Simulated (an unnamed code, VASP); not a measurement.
# Si2GeO6: VASP beside the unnamed code

File INCAR:

```
SYSTEM = Si2GeO6
PREC = Accurate ; ENCUT = 520
EDIFF = 1E-7 ; ISMEAR = 0
SIGMA = 0.02 ; LREAL = .FALSE.
LASPH = .TRUE. ; NELM = 60
ALGO = Normal ; ISIF = 2
LWAVE = .FALSE. ; LCHARG = .FALSE.
GGA = PE ; NBANDS = 39
```

File KPOINTS:

```
regular mesh
0
G
  6 6 4
  0 0 0
```

The input POSCAR:

```
Si2GeO6
1.0
    4.4024349157     -2.4992802996     -0.0003030031
    4.4024349157      2.4992802996     -0.0003030031
   -0.0632412998      0.0000000000      5.5720477132
Si Ge O
2 1 6
Direct
    0.9983557915      0.4665466619      0.1629753340
    0.5334533381      0.0016442085      0.8370246660
    0.4703500628      0.5296499372      0.5000000000
    0.2774712104      0.1487436757      0.0500218076
    0.6050250594      0.2588427521      0.7326651523
    0.1187384611      0.5958074956      0.3827585995
    0.4041925044      0.8812615389      0.6172414005
    0.8512563243      0.7225287896      0.9499781924
    0.7411572479      0.3949749406      0.2673348477
```

Input for the unnamed code:

```yaml
crystal:
  lattice:
    - [4.4024349157, -2.4992802996, -0.0003030031]
    - [4.4024349157, 2.4992802996, -0.0003030031]
    - [-0.0632412998, 0.0, 5.5720477132]
  atoms:
    - { symbol: Si, position: [0.9983557915, 0.4665466619, 0.162975334] }
    - { symbol: Si, position: [0.5334533381, 0.0016442085, 0.837024666] }
    - { symbol: Ge, position: [0.4703500628, 0.5296499372, 0.5] }
    - { symbol: O, position: [0.2774712104, 0.1487436757, 0.0500218076] }
    - { symbol: O, position: [0.6050250594, 0.2588427521, 0.7326651523] }
    - { symbol: O, position: [0.1187384611, 0.5958074956, 0.3827585995] }
    - { symbol: O, position: [0.4041925044, 0.8812615389, 0.6172414005] }
    - { symbol: O, position: [0.8512563243, 0.7225287896, 0.9499781924] }
    - { symbol: O, position: [0.7411572479, 0.3949749406, 0.2673348477] }
basis:
  ecutwfc: 420
kpoints:
  mp_grid: { grid: [6, 6, 4] }
  band_path:
    path:
      - [[0.0, 0.0, 0.0], [-0.33058249, 0.33058249, 0.0]]
      - [[-0.66941751, -0.33058249, 0.0], [-0.5, -0.5, 0.0], [0.0, 0.0, 0.0], [-0.5, -0.5, 0.5], [-0.67087131, -0.32912869, 0.5]]
      - [[-0.32912869, 0.32912869, 0.5], [0.0, 0.0, 0.5], [0.0, 0.0, 0.0]]
      - [[-0.5, 0.0, 0.5], [0.0, 0.0, 0.0], [-0.5, 0.0, 0.0]]
    npoints: 14
hamiltonian:
  xc: pbe
scf:
  occupations: { method: gaussian, width: 0.02 }
  n_extra_bands: 22
output:
  forces: true
  stress: true
  eigenvalues: true
  populations: true
  dos: { projected: true, de: 0.02, nscf_kmesh: { grid: [9, 9, 6] } }
  bader: true
  write_density: true
  write_potential: true
  elf: true
  volumetric_format: npy
```

Alike in both runs: task single point; functional PBE; k mesh 6 × 6 × 4; occupations gaussian, width 0.02 eV; no spin polarisation.

|  | VASP | unnamed code |
| --- | --- | --- |
| version | VASP 6.6.1 | unnamed code |
| potentials or method | VASP PAW PBE potentials, release 64 (Si, Ge_d, O) | scalar-relativistic, plane waves, PAW |
| plane-wave cutoff (eV) | 520 | 420 |
| valence electrons in the cell | 58 | 58 |

|  | VASP | unnamed code | unnamed code less VASP |
| --- | --- | --- | --- |
| gap on the k mesh at the Fermi level (eV) | 4.55 | 4.56 | +0.012 |
| least direct gap on the mesh (eV) | 4.73 | 4.74 | +0.010 |
| pressure (GPa) | -0.1 | 0.0 | +0.08 |
| rms of the force components (eV/Å) | 0.030 | 0.000 | -0.0298 |

Atom by atom the forces differ by 0.030 eV/Å (rms over components).

Run times:

- unnamed code: 187 s of wall time on 1 thread of an Intel Xeon 6975P-C (Granite Rapids), started by `dft run input.yaml --threads 1 --pin off --max-ram 2560MiB --backend cpu --events-out ev --progress --plain --runs-dir out`.

Each run was timed once on a shared host, so it is rough. A run may also have computed things that aren't shown. The unnamed code was a development build. These times show the scale of the cost.
